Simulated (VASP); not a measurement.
# TcN2 (I4/mmm) in VASP: further runs, part 2 of 2

VASP 6.6.1. The steps go on from the part before.

### 3 Single point, PBEsol

Input file INCAR:

```
SYSTEM = TcN2
ALGO     = Normal         ! electronic algorithm
EDIFF    = 1E-6           ! SCF threshold, eV
ENCUT    = 600            ! plane-wave cutoff, eV
GGA      = PS             ! functional
GGA_COMPAT= .False.      
ISIF     = 2              ! what is computed and relaxed
ISMEAR   = 1              ! smearing method
LASPH    = .True.         ! aspherical terms in the spheres
LCHARG   = .False.        ! write CHGCAR
LREAL    = .False.        ! projectors in reciprocal space
LWAVE    = .False.        ! write WAVECAR
NBANDS   = 18             ! bands
NELM     = 120            ! most SCF steps
PREC     = Accurate       ! precision mode
SIGMA    = 0.1            ! smearing width, eV
```

Input file KPOINTS:

```
k-points
0
Gamma
  11 11 11
  0 0 0
```

Input file POSCAR:

```
TcN2
1.0
    0.0000000000      2.4284659752      2.4770352947
    2.4284659752      0.0000000000      2.4770352947
    2.4284659752      2.4284659752      0.0000000000
Tc N
1 2
Direct
    0.0000000000      0.0000000000      0.0000000000
    0.7500000000      0.7500000000      0.7500000000
    0.2500000000      0.2500000000      0.2500000000
```

Potentials or basis: VASP PAW PBE potentials, release 64 (Tc_pv, N).

Launch:

```bash
> cat potpaw_PBE.64/Tc_pv/POTCAR potpaw_PBE.64/N/POTCAR > POTCAR
> mpirun -np 1 vasp_std > vasp.out
```

OUTCAR:

```text
SYSTEM = TcN2
   EDIFF = 1E-6
   ENCUT = 600
   GGA = PS
   ISIF = 2
   ISMEAR = 1
   LASPH = .True.
   LREAL = .False.
   NELM = 120
   PREC = Accurate

 ion  position               nearest neighbor table
   1  0.000  0.000  0.000-   2 2.12   2 2.12   3 2.12   3 2.12   3 2.12   3 2.12   2 2.12   2 2.12

   2  0.750  0.750  0.750-   1 2.12   1 2.12   1 2.12   1 2.12
   3  0.250  0.250  0.250-   1 2.12   1 2.12   1 2.12   1 2.12

  LATTYP: Found a body centered tetragonal cell.
 ALAT       =     3.4343695179
 C/A-ratio  =     1.4424978336

  Lattice vectors:

 A1 = (  -2.4284659752,   0.0000000000,   2.4770352947)
 A2 = (   2.4284659752,   0.0000000000,   2.4770352947)
 A3 = (   0.0000000000,   2.4284659752,  -2.4770352947)

Analysis of symmetry for initial positions (statically):
=====================================================================
 Subroutine PRICEL returns:
 Original cell was already a primitive cell.

 Routine SETGRP: Setting up the symmetry group for a
 body centered tetragonal supercell.

 Subroutine GETGRP returns: Found 16 space group operations
 (whereof 16 operations were pure point group operations)
 out of a pool of 16 trial point group operations.

The static configuration has the point symmetry D_4h.

Analysis of symmetry for dynamics (positions and initial velocities):
=====================================================================
 Subroutine PRICEL returns:
 Original cell was already a primitive cell.

 Routine SETGRP: Setting up the symmetry group for a
 body centered tetragonal supercell.

 Subroutine GETGRP returns: Found 16 space group operations
 (whereof 16 operations were pure point group operations)
 out of a pool of 16 trial point group operations.

The dynamic configuration has the point symmetry D_4h.

 Subroutine INISYM returns: Found 16 space group operations
 (whereof 16 operations are pure point group operations),
 and found     1 'primitive' translations

----------------------------------------------------------------------------------------

                                     Primitive cell

  volume of cell :      29.2164

  direct lattice vectors                    reciprocal lattice vectors
     0.000000000  2.428465975  2.477035295    -0.205891293  0.205891293  0.201854209
     2.428465975  0.000000000  2.477035295     0.205891293 -0.205891293  0.201854209
     2.428465975  2.428465975  0.000000000     0.205891293  0.205891293 -0.201854209

  length of vectors
     3.468883227  3.468883227  3.434369518     0.354298703  0.354298703  0.354298703

  position of ions in fractional coordinates (direct lattice)
     0.000000000  0.000000000  0.000000000
     0.750000000  0.750000000  0.750000000
     0.250000000  0.250000000  0.250000000

  ion indices of the primitive-cell ions
   primitive index   ion index
                 1           1
                 2           2
                 3           3

----------------------------------------------------------------------------------------

 KPOINTS: k-points

Automatic generation of k-mesh.
 Grid dimensions read from file:
 generate k-points for:   11   11   11

 Generating k-lattice:

  Cartesian coordinates                     Fractional coordinates (reciprocal lattice)
    -0.018717390  0.018717390  0.018350383     0.090909091 -0.000000000  0.000000000
     0.018717390 -0.018717390  0.018350383    -0.000000000  0.090909091  0.000000000
     0.018717390  0.018717390 -0.018350383     0.000000000  0.000000000  0.090909091

  Length of vectors
     0.032208973  0.032208973  0.032208973

  Shift w.r.t. Gamma in fractional coordinates (k-lattice)
     0.000000000  0.000000000  0.000000000

 Subroutine IBZKPT returns following result:
 ===========================================

 Found    126 irreducible k-points:

 Following reciprocal coordinates:
            Coordinates               Weight
  0.000000  0.000000  0.000000      1.000000
  0.090909  0.000000  0.000000      8.000000
  0.181818 -0.000000  0.000000      8.000000
  0.272727  0.000000  0.000000      8.000000
  0.363636  0.000000  0.000000      8.000000
  0.454545  0.000000  0.000000      8.000000
[... 16 lines left out ...]
 -0.272727  0.181818  0.000000      8.000000
 -0.181818  0.181818  0.000000      4.000000
 [... further k-points ...]
   k-points           NKPTS =    126   k-points in BZ     NKDIM =    126   number of bands    NBANDS=     18
   number of dos      NEDOS =    301   number of ions     NIONS =      3
   total plane-waves  NPLWV =  21952
   dimension x,y,z NGX =    28 NGY =   28 NGZ =   28
   dimension x,y,z NGXF=    56 NGYF=   56 NGZF=   56
   ions per type =               1   2
   NGX,Y,Z   is equivalent  to a cutoff of  13.42, 13.42, 13.55 a.u.
   NGXF,Y,Z  is equivalent  to a cutoff of  26.84, 26.84, 27.11 a.u.
 SYSTEM =  TcN2
   PREC   = accura    normal or accurate (medium, high low for compatibility)
   ISTART =      0    job   : 0-new  1-cont  2-samecut
   ICHARG =      2    charge: 1-file 2-atom 10-const
   ISPIN  =      1    spin polarized calculation?
   LNONCOLLINEAR =      F non collinear calculations
   LSORBIT =      F    spin-orbit coupling
   LASPH  =      T    aspherical Exc in radial PAW
   ENCUT  =  600.0 eV  44.10 Ry    6.64 a.u.   6.93  6.93  6.86*2*pi/ulx,y,z
   NELM   =    120;   NELMIN=  2; NELMDL= -5     # of ELM steps
   EDIFF  = 0.1E-05   stopping-criterion for ELM
   LREAL  =      F    real-space projection
   EDIFFG = 0.1E-04   stopping-criterion for IOM
   NSW    =      0    number of steps for IOM
   IBRION =     -1    ionic relax: 0-MD 1-quasi-New 2-CG
   NFREE  =      0    steps in history (QN), initial steepest desc. (CG)
   ISIF   =      2    stress and relaxation
   ISYM   =      2    0-nonsym 1-usesym 2-fastsym
   POTIM  = 0.5000    time-step for ionic-motion
   TEBEG  =    0.0;   TEEND  =   0.0 temperature during run
   PSTRESS=    0.0 pullay stress
   NELECT =      23.0000    total number of electrons
   NUPDOWN=      -1.0000    fix difference up-down
   EMIN   =  10.00;   EMAX   =-10.00  energy-range for DOS
   EFERMI =   0.00;   METHOD = LEGACY
   ISMEAR =     1;   SIGMA  =   0.10  broadening in eV -4-tet -1-fermi 0-gaus
   EFERMI_NEDOS =   21; number of points for ismear=-14 and -15
   IALGO  =     38    algorithm
   IMIX   =      4    mixing-type and parameters
     AMIX     =   0.40;   BMIX     =  1.00
     AMIX_MAG =   1.60;   BMIX_MAG =  1.00
  volume/ion in A,a.u.               =       9.74        65.72
  Fermi-wavevector in a.u.,A,eV,Ry     =   1.511618  2.856544 31.089159  2.284989
  Thomas-Fermi vector in A             =   2.621651
   LORBIT       =      0    0 simple, 1 ext, 2 COOP (PROOUT), +10 PAW based schemes
   GGA     = PS    functional components
   LHFCALC =     F    Hartree Fock is set to
   AEXX    =    0.0000 exact exchange contribution
   IVDW    =     0    specifies the selected vdW correction
   LEPSILON=     F    determine dielectric tensor
   LRPA    =     F    only Hartree local field effects (RPA)
 non-spin polarized calculation
 Methfessel and Paxton  Order N= 1 SIGMA  =   0.10
  energy-cutoff  :      600.00
  volume of cell :       29.22
 maximum number of plane-waves:       994
   NGX = 13   NGY = 13   NGZ = 13

 number of electron      23.0000000 magnetization

 Free energy of the ion-electron system (eV)
  ---------------------------------------------------
  ext. energy  EPLUGINS =         0.00000000
  ---------------------------------------------------
  free energy    TOTEN  =       -26.50492539 eV

  energy without entropy =      -26.50479194  energy(sigma->0) =      -26.50488090

 E-fermi :   8.7864     XC(G=0): -13.0149

 val. band max:        8.7786291196   @ k =  -0.2727   0.0909   0.0000
 cond. band min:       8.7921269821   @ k =  -0.4545   0.1818   0.0000
 fundamental gap:      0.0134978625
 Fermi energy:         8.7863540612

 k-point     1 :       0.0000    0.0000    0.0000
  band No.  band energies     occupation
      1     -30.7829      2.00000
      2     -30.7207      2.00000
      3     -30.7207      2.00000
      4      -8.1667      2.00000
      5      -2.2979      2.00000
      6       1.7223      2.00000
[... 10 lines left out ...]
     17      17.6828      0.00000
     18      21.0121      0.00000
[... 466 lines left out ...]
      2     -30.8176      2.00000
      3     -30.7327      2.00000
      4      -6.9532      2.00000
      5      -4.2244      2.00000
      6       2.2746      2.00000
[... 10 lines left out ...]
     17      19.2315      0.00000
     18      22.2001      0.00000

 [... further k-points ...]

------------------------ aborting loop because EDIFF is reached ----------------------------------------

  FORCE on cell =-STRESS in cart. coord.  units (eV):
  Direction    XX          YY          ZZ          XY          YZ          ZX
  --------------------------------------------------------------------------------------
  -------------------------------------------------------------------------------------
  Total       -2.8673531     -2.8673531     -2.5168089      0.0000000     -0.0000000     -0.0000000
  in kB     -157.2409013   -157.2409013   -138.0176378      0.0000000     -0.0000000     -0.0000000
  external PRESSURE =    -150.8331468 kB  Pullay stress =       0.0000000 kB

 VOLUME and BASIS-vectors are now :
 -----------------------------------------------------------------------------
  energy-cutoff  :      600.00
  volume of cell :       29.22
      direct lattice vectors                 reciprocal lattice vectors
     0.000000000  2.428465975  2.477035295    -0.205891293  0.205891293  0.201854209
     2.428465975  0.000000000  2.477035295     0.205891293 -0.205891293  0.201854209
     2.428465975  2.428465975  0.000000000     0.205891293  0.205891293 -0.201854209

 POSITION                                       TOTAL-FORCE (eV/Angst)
 -----------------------------------------------------------------------------------
      0.00000      0.00000      0.00000         0.000000     -0.000000     -0.000000
      3.64270      3.64270      3.71555        -0.000000     -0.000000     -0.000000
      1.21423      1.21423      1.23852         0.000000      0.000000      0.000000
 -----------------------------------------------------------------------------------
    total drift:                               -0.000000     -0.000000      0.000000

  FREE ENERGIE OF THE ION-ELECTRON SYSTEM (eV)
  ---------------------------------------------------
  free  energy   TOTEN  =       -26.5049253870 eV

  energy  without entropy=      -26.5047919356  energy(sigma->0) =      -26.50488090
```

It took 82 s on 1 thread of Intel Xeon 8481C, shared host; peak memory 0.22 GiB.

Results:

```yaml
Free_energy: -26.5049 eV
Pressure: -15.1 GPa
Band_gap_on_the_k_mesh: zero (an odd number of electrons rules out a gap without spin polarisation)
```

Caveat: the cell stands under tension; the PAW data sets were made with another functional, which shifts forces and pressure a little; an odd number of electrons without spin polarisation forces a metal; a magnetic or distorted state may lie lower.
